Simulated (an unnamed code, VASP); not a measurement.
**Os: VASP beside the unnamed code**

```
CELL_PARAMETERS angstrom
2.61398 0.00000 0.00000
0.00000 2.61398 0.00000
0.00000 0.00000 2.61398
ATOMIC_POSITIONS crystal
Os 0.00000 0.00000 0.00000
```

Alike in both runs: task single point; functional LDA; k mesh 14 × 14 × 14; occupations fermi-dirac, width 0.1 eV; no spin polarisation.

```csv
,VASP,unnamed code
version,VASP 6.6.1,unnamed code
potentials or method,"VASP PAW LDA potentials, release 64 (Os), cutoff 520 eV","plane waves (420 eV) with PAW, scalar-relativistic"
valence electrons in the cell,8,16
```

|  | VASP | unnamed code | unnamed code less VASP |
| --- | --- | --- | --- |
| pressure (GPa) | -26.8 | -26.6 | +0.21 |

LDA's correlation is that of Perdew and Zunger in VASP and of Perdew and Wang (1992) in the unnamed code. VASP's potentials hold 8 valence electrons a cell and the unnamed code's 16, so a difference there can come from the potentials and not from the codes.

Neither program's run includes spin-orbit coupling.

How long it took:

- unnamed code: 0.8 s of wall time on 2 threads of an Intel Xeon Platinum 8488C (Sapphire Rapids).

Each run was timed once on a host shared with other jobs, which can slow it. A time includes anything else that the run computed. The unnamed code was a development build.
